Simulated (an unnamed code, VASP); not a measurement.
## LiCl: VASP beside the unnamed code

Contents of INCAR:

```
SYSTEM = LiCl
ALGO = Normal
EDIFF = 1E-7
ENCUT = 520
GGA = PE
ISIF = 2
ISMEAR = 0
LASPH = .True.
LCHARG = .False.
LREAL = .False.
LWAVE = .False.
NBANDS = 18
NELM = 100
PREC = Accurate
SIGMA = 0.02
```

The input KPOINTS:

```
k-points
0
Gamma
  9 9 4
  0 0 0
```

POSCAR

```
LiCl
1.0
    4.0568367481      0.0062405627     -0.0060835674
   -2.0230138883      3.5294080211      0.0710227377
   -0.0098535996      0.1271432200      6.6730483301
Li Cl
2 2
Direct
    0.7233361611      0.3406971572      0.8471173072
    0.3683203726      0.6510534734      0.3993465963
    0.6376172978      0.3510941870      0.4794359659
    0.2707261685      0.6571551824      1.0241021306
```

Input for the unnamed code:

```yaml
crystal:
  lattice:
    - [4.0568367481, 0.0062405627, -0.0060835674]
    - [-2.0230138883, 3.5294080211, 0.0710227377]
    - [-0.0098535996, 0.12714322, 6.6730483301]
  atoms:
    - { symbol: Li, position: [0.7233361611, 0.3406971572, 0.8471173072] }
    - { symbol: Li, position: [0.3683203726, 0.6510534734, 0.3993465963] }
    - { symbol: Cl, position: [0.6376172978, 0.351094187, 0.4794359659] }
    - { symbol: Cl, position: [0.2707261685, 0.6571551824, 1.0241021306] }
basis:
  ecutwfc: 420
kpoints:
  mp_grid: { grid: [9, 9, 4] }
hamiltonian:
  xc: pbe
scf:
  occupations: { method: gaussian, width: 0.02 }
output:
  forces: true
  stress: true
  eigenvalues: true
```

Change from the starting cell: all atoms moved at random, cell strained at random.

Alike in both runs: task single point; functional PBE; k mesh 9 × 9 × 4; occupations gaussian, width 0.02 eV; no spin polarisation.

|  | VASP | unnamed code |
| --- | --- | --- |
| version | VASP 6.6.1 | unnamed code |
| potentials or method | VASP PAW PBE potentials, release 64 (Li_sv, Cl) | scalar-relativistic, plane waves, PAW |
| plane-wave cutoff (eV) | 520 | 420 |
| valence electrons in the cell | 20 | 20 |

```csv
,VASP,unnamed code,unnamed code less VASP
gap on the k mesh at the Fermi level (eV),4.75,4.74,-0.009
least direct gap on the mesh (eV),4.75,4.74,-0.009
rms of the force components (eV/Å),0.675,0.664,-0.0108
```

Atom by atom the forces differ by 0.012 eV/Å (rms over components).

Noted on VASP's run: the cutoff is under 1.25 times that of the potentials, so the pressure is a little rough.

Cost of the runs:

- unnamed code: 22 s of wall time on 1 thread (processor not recorded), started by `dft run input.yaml --threads 1 --pin off --max-ram 1331MiB --backend cpu --events-out ev --progress --plain --runs-dir out`.

Each time is that of a single run on a host shared with other jobs, which can slow it. A time includes anything else that the run computed. The unnamed code was a development build. These times show the scale of the cost.
